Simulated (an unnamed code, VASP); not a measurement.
## SiS2 in VASP and in the unnamed code

```xyz
12
Lattice="5.8730 0.0000 0.0000 0.0000 7.6169 0.0000 0.0000 0.0000 32.1450" Properties=species:S:1:pos:R:3 pbc="T T T"
S     1.0637    4.8518   14.4788
S     4.0002    6.5735   14.4788
S     1.2030    0.8654   14.7167
S     4.1395    2.9431   14.7167
S     4.7678    4.6738   17.4283
S     1.8313    6.7515   17.4283
S     4.9072    1.0434   17.6662
S     1.9706    2.7650   17.6662
Si    2.0157    6.5815   15.2994
Si    4.9522    4.8438   15.2994
Si    3.9551    2.7731   16.8456
Si    1.0186    1.0353   16.8456
```

Alike in both runs: functional PBE; dispersion D3(BJ); k mesh 4 × 4 × 1; occupations gaussian, width 0.02 eV; no spin polarisation.

The unnamed code relaxed the structure, and its values are those at the end. VASP's run is a single point on that final structure, the one shown.

|  | VASP | unnamed code |
| --- | --- | --- |
| version | VASP 6.6.1 | unnamed code |
| potentials or method | VASP PAW PBE potentials, release 64 (S, Si), cutoff 520 eV | scalar-relativistic, plane waves, PAW |
| valence electrons in the cell | 64 | 64 |

The unnamed code gave:

- gap on the k mesh at the Fermi level (eV): 3.32
- least direct gap on the mesh (eV): 3.47
- rms of the force components (eV/Å): 0.001

**Question.** Which values does VASP return?

**Answer.** gap on the k mesh at the Fermi level (eV): 3.35; least direct gap on the mesh (eV): 3.49; rms of the force components (eV/Å): 0.020.

Cost of the runs:

|  | VASP | unnamed code |
| --- | --- | --- |
| wall time | not given | 93 s |
| run on | 1 core | 2 threads |
| processor | AMD EPYC 7R43 (Zen 3) | not recorded |
| launch command | `mpirun -np 1 vasp_std > vasp.out` | `dft run input.yaml --threads 2 --pin off --max-ram 6144MiB --backend cpu --events-out ev --progress --plain --runs-dir out` |

Each time is that of a single run on a host shared with other jobs, which can slow it. The unnamed code's time covers its whole relaxation, of 7 steps. The unnamed code was a development build.
